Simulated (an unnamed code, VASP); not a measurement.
# Co: VASP beside the unnamed code

```
Co
1.0
     2.43460    0.00000    0.00000
    -1.21730    2.10843    0.00000
     0.00000    0.00000    3.93751
Co
2
Direct
  0.66667 0.33333 0.25000
  0.33333 0.66667 0.75000
```

Alike in both runs: functional PBEsol; dispersion D3(BJ); k mesh 14 × 14 × 8; collinear spin.

The unnamed code relaxed the structure, and its values are those at the end. VASP's run is a single point on that final structure, the one shown.

|  | VASP | unnamed code |
| --- | --- | --- |
| version | VASP 6.6.1 | unnamed code |
| potentials or method | VASP PAW PBE potentials, release 64 (Co), cutoff 520 eV | plane waves, PAW |
| occupations | fermi-dirac, width 0.1 eV | fermi-dirac |
| valence electrons in the cell | 18 | 34 |

|  | VASP | unnamed code | unnamed code less VASP |
| --- | --- | --- | --- |
| pressure (GPa) | -1.2 | 0.0 | +1.13 |
| net moment per atom (μB) | 1.52 | 1.53 | +0.005 |
| size of the moment on the site where the two differ most (μB) | 1.52 | 1.59 | +0.063 |

VASP's potentials were made for PBE, not for PBEsol. Site moments also hang on the region over which each program counts them. VASP's potentials hold 18 valence electrons a cell and the unnamed code's 34, so a difference there can come from the potentials and not from the codes.
